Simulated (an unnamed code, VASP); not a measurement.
## Two plane-wave programs on CeO2

File POSCAR:

```
CeO2
1.0
    0.0000000000      2.7390698341      2.7390698341
    2.7390698341      0.0000000000      2.7390698341
    2.7390698341      2.7390698341      0.0000000000
Ce O
1 2
Direct
    0.0000000000      0.0000000000      0.0000000000
    0.2500000000      0.2500000000      0.2500000000
    0.7500000000      0.7500000000      0.7500000000
```

The input INCAR.step1:

```
SYSTEM = CeO2
PREC = Accurate
ENCUT = 520
EDIFF = 1E-5
ISMEAR = -1
SIGMA = 0.05
LREAL = .FALSE.
LASPH = .TRUE.
NELM = 60
ALGO = Normal
ISIF = 2
LWAVE = .TRUE.
LCHARG = .FALSE.
GGA = PE
NBANDS = 19
```

File INCAR.step2:

```
SYSTEM = CeO2
PREC = Accurate
ENCUT = 520
EDIFF = 1E-6
ISMEAR = -1
SIGMA = 0.05
LREAL = .FALSE.
LASPH = .TRUE.
NELM = 60
ALGO = Normal
ISIF = 2
LWAVE = .FALSE.
LCHARG = .FALSE.
GGA = PE
LHFCALC = .TRUE.
HFSCREEN = 0.2079
PRECFOCK = Normal
ISTART = 1
NBANDS = 19
```

KPOINTS

```
Automatic mesh
0
G
  4 4 4
  0 0 0
```

Input for the unnamed code:

```yaml
crystal:
  lattice:
    - [0.0, 2.73906983407, 2.73906983407]
    - [2.73906983407, 0.0, 2.73906983407]
    - [2.73906983407, 2.73906983407, 0.0]
  atoms:
    - { symbol: Ce, position: [0.0, 0.0, 0.0] }
    - { symbol: O, position: [0.25, 0.25, 0.25] }
    - { symbol: O, position: [0.75, 0.75, 0.75] }
kpoints:
  mp_grid: { grid: [4, 4, 4] }
hamiltonian:
  xc: hse06
  pseudopotentials: { kind: paw }
scf:
  occupations: { method: fermi_dirac, width: 0.05 }
output:
  forces: true
  stress: true
  eigenvalues: true
```

Alike in both runs: task single point; functional HSE06; k mesh 4 × 4 × 4; occupations fermi-dirac, width 0.05 eV; no spin polarisation.

|  | VASP | unnamed code |
| --- | --- | --- |
| version | VASP 6.6.1 | unnamed-code development build |
| potentials or method | VASP PAW PBE potentials, release 64 (Ce, O), cutoff 520 eV | plane waves, PAW datasets (generated soft set 1) |
| valence electrons in the cell | 24 | 24 |

The unnamed code gave:

* gap on the k mesh at the Fermi level (eV): 3.44

Problem. Estimate VASP's values.

Solution. gap on the k mesh at the Fermi level (eV): 3.39.

With one functional, cell and mesh, what is left measures potentials, basis and numerics. The unnamed code's warnings: stress exchange threshold loose, stress scf threshold loose.

The k mesh is coarse, so the values compare programs but aren't converged. Spin-orbit coupling is off throughout.

The command was `mpirun -np 1 vasp_std > vasp.out`.
